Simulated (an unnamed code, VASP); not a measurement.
# NiMoIrPdW in VASP and in the unnamed code

```
Ni Mo Pd Ir W
1.0
     4.11705    0.00000    0.00000
    -2.05853    3.56547    0.00000
     0.00000    0.00000    5.44580
Ni Mo Pd Ir W
1 1 1 1 1
Direct
  0.00000 0.00000 0.95775
  0.66667 0.33333 0.96161
  0.66667 0.33333 0.46295
  0.33333 0.66667 0.72572
  0.33333 0.66667 0.23642
```

Alike in both runs: task relaxation of cell and atoms; functional RPBE; k mesh 6 × 6 × 4; occupations fermi-dirac, width 0.05 eV; collinear spin.

```csv
,VASP,unnamed code
version,VASP 6.6.1,unnamed code
potentials or method,"VASP PAW PBE potentials, release 64 (Ni, Mo_sv, Pd, Ir, W_sv)",unnamed-code PAW
plane-wave cutoff (eV),600,420
valence electrons in the cell,57,81
```

```tsv
	VASP	unnamed code	unnamed code less VASP
gap on the k mesh at the Fermi level, each at its own relaxed structure (eV)	none	none	-
net moment per atom (μB)	0.00	0.00	0.000
relaxed volume (Å³/atom)	16.27	16.26	-0.015
relaxed length of the cell vector where the two differ most in proportion (Å)	4.141	4.140	-0.0015
```

VASP's potentials were made for PBE, not for RPBE. A gap of «none» marks a metal or a gap that the smearing closes. VASP's potentials hold 57 valence electrons a cell and the unnamed code's 81, so a difference there can come from the potentials and not from the codes.

Neither program's run includes spin-orbit coupling. Noted on the unnamed code's run: the plane-wave basis is chosen anew once the cell has moved, so the energies of steps on either side of that aren't comparable.

How long it took:

|  | VASP | unnamed code |
| --- | --- | --- |
| wall time | not given | 9.3 s |
| run on | 4 cores (one MPI rank each) | 8 threads |
| processor | virtual AMD Turin | AMD EPYC 9R45 (Zen 5) |
| launch command | `mpirun -np 4 vasp_std > vasp.out` | `dft run input.yaml --threads 8 --pin off --max-ram 20480MiB --backend cpu --events-out ev --progress --plain --runs-dir out` |

Each run was timed once on a shared host, so it is rough. The unnamed code's time covers its whole relaxation, of 7 steps. The unnamed code was a development build.
